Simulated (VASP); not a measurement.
# PtS2 (P-3m1) in VASP: notebook, part 3 of 4

VASP 6.6.1. Earlier steps stand in the parts before.

### 5 Relaxation of the atoms, PBE

This run uses another cell than the first one, of 23.46 Å³/atom.

INCAR

```
PREC = Accurate
ENCUT = 520
EDIFF = 1E-7
ISMEAR = 0
SIGMA = 0.05
LREAL = False
LASPH = True
NELM = 80
ALGO = Normal
ISIF = 2
LWAVE = False
LCHARG = False
GGA = PE
IBRION = 2
NSW = 50
EDIFFG = -0.01
```

KPOINTS

```
regular mesh
0
Gamma
  9 9 4
```

POSCAR

```
PtS2
1.0
    3.4514000000      0.0000000000      0.0000000000
   -1.7257000000      2.9890000786      0.0000000000
    0.0000000000      0.0000000000      6.8215000000
Pt S
1 2
Direct
    0.0000000000      0.0000000000      0.0000000000
    0.3333333333      0.6666666667      0.1889525212
    0.6666666667      0.3333333333      0.8110474788
```

Potentials or basis: VASP PAW PBE potentials, release 64 (Pt, S).

On the command line:

```
cat potpaw_PBE.64/Pt/POTCAR potpaw_PBE.64/S/POTCAR > POTCAR
mpirun -np 1 vasp_std > vasp.out
```

OUTCAR:

```text
PREC = Accurate
   ENCUT = 520
   EDIFF = 1E-7
   ISMEAR = 0
   LREAL = False
   LASPH = True
   NELM = 80
   ISIF = 2
   GGA = PE
   IBRION = 2
   NSW = 50
   EDIFFG = -0.01

 ion  position               nearest neighbor table
   1  0.000  0.000  0.000-   2 2.37   3 2.37   2 2.37   3 2.37   3 2.37   2 2.37
   2  0.333  0.667  0.189-   1 2.37   1 2.37   1 2.37
   3  0.667  0.333  0.811-   1 2.37   1 2.37   1 2.37

  LATTYP: Found a hexagonal cell.
 ALAT       =     3.4514000000
 C/A-ratio  =     1.9764443414

  Lattice vectors:

 A1 = (   3.4514000000,   0.0000000000,   0.0000000000)
 A2 = (  -1.7257000000,   2.9890000786,   0.0000000000)
 A3 = (   0.0000000000,   0.0000000000,   6.8215000000)

Analysis of symmetry for initial positions (statically):
=====================================================================
 Subroutine PRICEL returns:
 Original cell was already a primitive cell.

 Routine SETGRP: Setting up the symmetry group for a
 hexagonal supercell.

 Subroutine GETGRP returns: Found 12 space group operations
 (whereof 12 operations were pure point group operations)
 out of a pool of 24 trial point group operations.

The static configuration has the point symmetry D_3d.

Analysis of symmetry for dynamics (positions and initial velocities):
=====================================================================
 Subroutine PRICEL returns:
 Original cell was already a primitive cell.

 Routine SETGRP: Setting up the symmetry group for a
 hexagonal supercell.

 Subroutine GETGRP returns: Found 12 space group operations
 (whereof 12 operations were pure point group operations)
 out of a pool of 24 trial point group operations.

The dynamic configuration has the point symmetry D_3d.

 Subroutine INISYM returns: Found 12 space group operations
 (whereof 12 operations are pure point group operations),
 and found     1 'primitive' translations

----------------------------------------------------------------------------------------

                                     Primitive cell

  volume of cell :      70.3722

  direct lattice vectors                    reciprocal lattice vectors
     3.451400000  0.000000000  0.000000000     0.289737498  0.167280022  0.000000000
    -1.725700000  2.989000079  0.000000000     0.000000000  0.334560045  0.000000000
     0.000000000  0.000000000  6.821500000     0.000000000  0.000000000  0.146595324

  length of vectors
     3.451400000  3.451400000  6.821500000     0.334560045  0.334560045  0.146595324

  position of ions in fractional coordinates (direct lattice)
     0.000000000  0.000000000  0.000000000
     0.333333333  0.666666667  0.188952521
     0.666666667  0.333333333  0.811047479

  ion indices of the primitive-cell ions
   primitive index   ion index
                 1           1
                 2           2
                 3           3

----------------------------------------------------------------------------------------

 KPOINTS: regular mesh

[... 56 lines left out ...]
   NGXF,Y,Z  is equivalent  to a cutoff of  26.97, 26.97, 26.32 a.u.
 SYSTEM =  unknown system
   PREC   = accura    normal or accurate (medium, high low for compatibility)
   ISTART =      0    job   : 0-new  1-cont  2-samecut
   ICHARG =      2    charge: 1-file 2-atom 10-const
   ISPIN  =      1    spin polarized calculation?
   LNONCOLLINEAR =      F non collinear calculations
   LSORBIT =      F    spin-orbit coupling
   LASPH  =      T    aspherical Exc in radial PAW
   ENCUT  =  520.0 eV  38.22 Ry    6.18 a.u.   6.42  6.42 12.68*2*pi/ulx,y,z
   NELM   =     80;   NELMIN=  2; NELMDL= -5     # of ELM steps
   EDIFF  = 0.1E-06   stopping-criterion for ELM
   LREAL  =      F    real-space projection
   EDIFFG = -.1E-01   stopping-criterion for IOM
   NSW    =     50    number of steps for IOM
   IBRION =      2    ionic relax: 0-MD 1-quasi-New 2-CG
   NFREE  =      1    steps in history (QN), initial steepest desc. (CG)
   ISIF   =      2    stress and relaxation
   ISYM   =      2    0-nonsym 1-usesym 2-fastsym
   POTIM  = 0.5000    time-step for ionic-motion
   TEBEG  =    0.0;   TEEND  =   0.0 temperature during run
   PSTRESS=    0.0 pullay stress
   NELECT =      22.0000    total number of electrons
   NUPDOWN=      -1.0000    fix difference up-down
   EMIN   =  10.00;   EMAX   =-10.00  energy-range for DOS
   EFERMI =   0.00;   METHOD = LEGACY
   ISMEAR =     0;   SIGMA  =   0.05  broadening in eV -4-tet -1-fermi 0-gaus
   EFERMI_NEDOS =   21; number of points for ismear=-14 and -15
   IALGO  =     38    algorithm
   IMIX   =      4    mixing-type and parameters
     AMIX     =   0.40;   BMIX     =  1.00
     AMIX_MAG =   1.60;   BMIX_MAG =  1.00
  volume/ion in A,a.u.               =      23.46       158.30
  Fermi-wavevector in a.u.,A,eV,Ry     =   1.111089  2.099653 16.796635  1.234518
  Thomas-Fermi vector in A             =   2.247648
   LORBIT       =      0    0 simple, 1 ext, 2 COOP (PROOUT), +10 PAW based schemes
   GGA     = PE    functional components
   LHFCALC =     F    Hartree Fock is set to
   AEXX    =    0.0000 exact exchange contribution
   IVDW    =     0    specifies the selected vdW correction
   LEPSILON=     F    determine dielectric tensor
   LRPA    =     F    only Hartree local field effects (RPA)
 conjugate gradient relaxation of ions
 non-spin polarized calculation
 Gauss-broadening in eV      SIGMA  =   0.05
  energy-cutoff  :      520.00
  volume of cell :       70.37
 maximum number of plane-waves:      1912
 NGX is ok and might be reduce to    28

--------------------------------------- Ionic step        1  -------------------------------------------

 number of electron      22.0000002 magnetization

 Free energy of the ion-electron system (eV)
  ---------------------------------------------------
  ext. energy  EPLUGINS =         0.00000000
  ---------------------------------------------------
  free energy    TOTEN  =       -15.37368326 eV

  energy without entropy =      -15.37368326  energy(sigma->0) =      -15.37368326

------------------------ aborting loop because EDIFF is reached ----------------------------------------

  FORCE on cell =-STRESS in cart. coord.  units (eV):
  Direction    XX          YY          ZZ          XY          YZ          ZX
  --------------------------------------------------------------------------------------
  -------------------------------------------------------------------------------------
  Total        2.8221483      2.8221483      0.2442112      0.0000000     -0.0000000      0.0000000
  in kB       64.2523938     64.2523938      5.5600030      0.0000000     -0.0000000      0.0000000
  external PRESSURE =      44.6882635 kB  Pullay stress =       0.0000000 kB
[... 61 lines left out ...]
--------------------------------------- Ionic step        3  -------------------------------------------

 number of electron      22.0000003 magnetization

 Free energy of the ion-electron system (eV)
  ---------------------------------------------------
  ext. energy  EPLUGINS =         0.00000000
  ---------------------------------------------------
  free energy    TOTEN  =       -15.37447212 eV

  energy without entropy =      -15.37447212  energy(sigma->0) =      -15.37447212

 E-fermi :   3.5055     XC(G=0):  -8.9392

 val. band max:        3.2898964025   @ k =   0.1111   0.0000   0.5000
 cond. band min:       4.9368655751   @ k =   0.2222   0.2222   0.0000
 fundamental gap:      1.6469691725
 Fermi energy:         3.5055254257

 k-point     1 :       0.0000    0.0000    0.0000
  band No.  band energies     occupation
      1     -10.9873      2.00000
      2      -8.8648      2.00000
      3      -2.4611      2.00000
      4      -2.2976      2.00000
      5      -2.2976      2.00000
      6       0.2561      2.00000
      7       0.2561      2.00000
      8       2.0396      2.00000
      9       2.5871      2.00000
     10       3.1159      2.00000
     11       3.1159      2.00000
     12       6.4830      0.00000
     13       6.4830      0.00000
     14       8.7366      0.00000
[... 401 lines left out ...]
      2      -8.9627      2.00000
      3      -2.2902      2.00000
      4      -2.0405      2.00000
      5      -1.4828      2.00000
      6      -1.0444      2.00000
      7      -0.3269      2.00000
      8       1.0851      2.00000
      9       2.2477      2.00000
     10       2.7650      2.00000
     11       3.1711      2.00000
     12       5.1244      0.00000
     13       5.7431      0.00000
     14      10.0675      0.00000
     15      10.9621      0.00000

 [... further k-points ...]

------------------------ aborting loop because EDIFF is reached ----------------------------------------

  FORCE on cell =-STRESS in cart. coord.  units (eV):
  Direction    XX          YY          ZZ          XY          YZ          ZX
  --------------------------------------------------------------------------------------
  -------------------------------------------------------------------------------------
  Total        2.6003963      2.6003963     -0.0295646      0.0000000      0.0000000      0.0000000
  in kB       59.2037225     59.2037225     -0.6731025      0.0000000      0.0000000      0.0000000
  external PRESSURE =      39.2447808 kB  Pullay stress =       0.0000000 kB
[... 18 lines left out ...]
  FREE ENERGIE OF THE ION-ELECTRON SYSTEM (eV)
  ---------------------------------------------------
  free  energy   TOTEN  =       -15.3744721156 eV

  energy  without entropy=      -15.3744721156  energy(sigma->0) =      -15.37447212

 reached required accuracy - stopping structural energy minimisation
```

OSZICAR:

```text
N       E                     dE             d eps       ncg     rms          rms(c)
DAV:   1     0.127217107361E+03    0.12722E+03   -0.10271E+04  1298   0.128E+03
DAV:   2    -0.991761867025E+01   -0.13713E+03   -0.13378E+03  1634   0.246E+02
DAV:   3    -0.166256142452E+02   -0.67080E+01   -0.66724E+01  1661   0.595E+01
DAV:   4    -0.167248618428E+02   -0.99248E-01   -0.99212E-01  1648   0.773E+00
[... 23 lines left out ...]
DAV:   2    -0.153744761494E+02   -0.64772E-04   -0.83984E-04  1724   0.202E-01    0.438E-02
DAV:   3    -0.153744735795E+02    0.25699E-05   -0.14617E-05  1661   0.371E-02    0.263E-02
DAV:   4    -0.153744725535E+02    0.10260E-05   -0.37079E-06  1738   0.183E-02    0.867E-03
DAV:   5    -0.153744721653E+02    0.38816E-06   -0.79755E-07  1598   0.100E-02    0.279E-03
DAV:   6    -0.153744721156E+02    0.49717E-07   -0.13650E-07   981   0.269E-03
   3 F= -.15374472E+02 E0= -.15374472E+02  d E =-.788856E-03
```

CONTCAR:

```text
PtS2
   1.00000000000000
     3.4514000000000000    0.0000000000000000    0.0000000000000000
    -1.7257000000000000    2.9890000786000002    0.0000000000000000
     0.0000000000000000    0.0000000000000000    6.8215000000000003
  Pt              S
     1     2
Direct
     0.0000000000000000    0.0000000000000000    0.0000000000000000
     0.3333333332999970    0.6666666667000030    0.1901217969429192
     0.6666666667000030    0.3333333332999970    0.8098782030570808

  0.00000000E+00  0.00000000E+00  0.00000000E+00
  0.00000000E+00  0.00000000E+00  0.00000000E+00
  0.00000000E+00  0.00000000E+00  0.00000000E+00
```

Run time: 2.4 min. Hardware: 1 thread of Intel Xeon 8481C, shared host; peak memory 0.22 GiB.

Results:

- Free energy: -15.3745 eV
- Energy gained by relaxing: 0.3 meV/atom
- Ionic steps: 3
- Pressure after relaxing: 3.9 GPa
- Largest force after relaxing: 0.004 eV/Å
- Band gap on the k mesh: 1.65 eV (least direct gap 1.75 eV)

Forces in eV/Å, atoms in the order of the input:
```
Pt   0.000  0.000  0.000
S    0.000  0.000 -0.004
S    0.000  0.000  0.004
```

Stress tensor (GPa, compression positive):
```
 5.92  0.00  0.00
 0.00  5.92  0.00
 0.00  0.00 -0.07
```

Step by step:
| step | energy change (eV) | largest force (eV/Å) | pressure (GPa) |
| --- | --- | --- | --- |
| 1 | 0.0000 | 0.1042 | 4.47 |
| 2 | -0.0007 | 0.0360 | 4.12 |
| 3 | -0.0008 | 0.0037 | 3.92 |

Final structure:
```
CELL_PARAMETERS angstrom
3.45140 0.00000 0.00000
-1.72570 2.98900 0.00000
0.00000 0.00000 6.82150
ATOMIC_POSITIONS crystal
Pt 0.00000 0.00000 0.00000
S 0.33333 0.66667 0.19012
S 0.66667 0.33333 0.80988
```

Levels at points of the mesh, in eV from the valence-band top:
| k point | band 8 | band 9 | band 10 | band 11 | band 12 | band 13 | band 14 | band 15 |
| --- | --- | --- | --- | --- | --- | --- | --- | --- |
| (0.00, 0.00, 0.00) | -1.25 | -0.70 | -0.17 | -0.17 | 3.19 | 3.19 | 5.45 | 6.18 |
| (0.00, 0.00, 0.50) | -1.30 | -1.00 | -0.18 | -0.18 | 3.21 | 3.21 | 6.02 | 7.24 |

Caveat: spin-orbit coupling is left out, which moves the levels of the heavy elements; this functional lacks dispersion, which binds layers or chains, so the pressure and a relaxed spacing across them are unreliable.

(Continued in part 4 of 4.)
